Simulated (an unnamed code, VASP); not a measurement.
**Bi4Te: VASP beside the unnamed code**

```xyz
5
Lattice="-3.4205 3.4205 3.4205 3.4205 -3.4205 3.4205 3.4205 3.4205 -3.4205" Properties=species:S:1:pos:R:3 pbc="T T T"
Bi    1.7103    1.7103   -1.7103
Bi   -1.7103    1.7103    1.7103
Bi    1.7103   -1.7103    1.7103
Bi    1.7103    1.7103    1.7103
Te    0.0000    0.0000    0.0000
```

Change from the starting cell: species swapped into the Hg4Pt type (Im-3m, No. 229).

Alike in both runs: task relaxation of cell and atoms; functional PBE; k mesh 4 × 4 × 4; occupations gaussian, width 0.1 eV; no spin polarisation.

```csv
,VASP,unnamed code
version,VASP 6.6.1,unnamed code
potentials or method,"VASP PAW PBE potentials, release 64 (Bi_d, Te)","scalar-relativistic, plane waves, PAW"
plane-wave cutoff (eV),600,420
valence electrons in the cell,66,76
```

VASP gave:

```
gap on the k mesh at the Fermi level, each at its own relaxed structure (eV)  : none
relaxed volume (Å³/atom)                                                      : 37.68
relaxed length of the cell vector where the two differ most in proportion (Å) : 6.255
```

Problem. What did the unnamed code give for the same quantities?

Solution. gap on the k mesh at the Fermi level, each at its own relaxed structure (eV): none; relaxed volume (Å³/atom): 37.54; relaxed length of the cell vector where the two differ most in proportion (Å): 6.247.

A gap of «none» marks a metal or a gap that the smearing closes. VASP's potentials hold 66 valence electrons a cell and the unnamed code's 76, so a difference there can come from the potentials and not from the codes.

Neither program's run includes spin-orbit coupling. Noted on VASP's run: the volume moved by over 15 %.

Run times:

- unnamed code: 17 s of wall time on 1 thread of an Arm Neoverse V1, started by `dft run input.yaml --threads 1 --pin off --max-ram 2560MiB --backend cpu --events-out ev --progress --plain --runs-dir out`.

Each run was timed once on a host shared with other jobs, which can slow it. The unnamed code's time covers its whole relaxation, of 4 steps. The unnamed code was a development build. These times show the scale of the cost.
